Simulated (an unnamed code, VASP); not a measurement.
# One calculation of AlNi, two programs

The input INCAR:

```
PREC = Accurate ; ENCUT = 520
EDIFF = 1E-6 ; ISMEAR = -1
SIGMA = 0.05 ; LREAL = False
LASPH = True ; NELM = 150
ALGO = Normal ; ISIF = 2
LWAVE = False ; LCHARG = False
ISPIN = 2 ; MAGMOM = 1 0
LORBIT = 11 ; LMAXMIX = 4
GGA = PE ; NBANDS = 18
```

KPOINTS

```
Automatic mesh
0
Gamma
  11 11 7
```

The input POSCAR:

```
AlNi
1.0
    2.3159177421     -1.4039165606      0.0000000000
    2.3159177421      1.4039165606      0.0000000000
   -1.3654343810      0.0000000000      3.9065396629
Ni Al
1 1
Direct
    0.5000000000      0.5000000000      0.5000000000
    0.0000000000      0.0000000000      0.0000000000
```

File input.yaml:

```yaml
crystal:
  lattice:
    - [2.3159177421, -1.4039165606, 0.0]
    - [2.3159177421, 1.4039165606, 0.0]
    - [-1.365434381, 0.0, 3.9065396629]
  atoms:
    - { symbol: Ni, position: [0.5, 0.5, 0.5], spin: 1.0 }
    - { symbol: Al, position: [0.0, 0.0, 0.0] }
hamiltonian:
  xc: pbe
  pseudopotentials: { kind: paw }
magnetization:
  spin_polarized: true
kpoints:
  mp_grid: { grid: [11, 11, 7] }
scf:
  occupations: { method: fermi_dirac, width: 0.05 }
output:
  forces: true
  stress: true
  eigenvalues: true
```

Alike in both runs: task single point; functional PBE; k mesh 11 × 11 × 7; occupations fermi-dirac, width 0.05 eV; collinear spin.

```csv
,VASP,unnamed code
version,VASP 6.6.1,unnamed code
potentials or method,"VASP PAW PBE potentials, release 64 (Ni, Al)",unnamed-code PAW
plane-wave cutoff (eV),520,420
valence electrons in the cell,13,21
```

VASP gave:

| Property | Result |
| --- | --- |
| gap on the k mesh at the Fermi level (eV) | none |
| pressure (GPa) | -0.7 |
| traceless stress, the component that is largest in VASP (GPa) | 0.99 |
| net moment per atom (μB) | 0.00 |

Estimate the unnamed code's values.

gap on the k mesh at the Fermi level (eV): none; pressure (GPa): -1.0; traceless stress, the component that is largest in VASP (GPa): 0.98; net moment per atom (μB): 0.00.

A gap of «none» marks a metal or a gap that the smearing closes. The functional is the same, so the differences come from potentials, cutoffs and numerics. VASP's potentials hold 13 valence electrons a cell and the unnamed code's 21, so a difference there can come from the potentials and not from the codes.

Time and hardware:

- unnamed code: 6.5 s of wall time on 2 threads of an Arm Neoverse V2, started by `dft run input.yaml --threads 2 --pin off --max-ram 5120MiB --backend cpu --events-out ev --progress --plain --runs-dir out`.

Each run was timed once on a shared host, so it is rough. A run may also have computed things that aren't shown. The unnamed code was a development build.
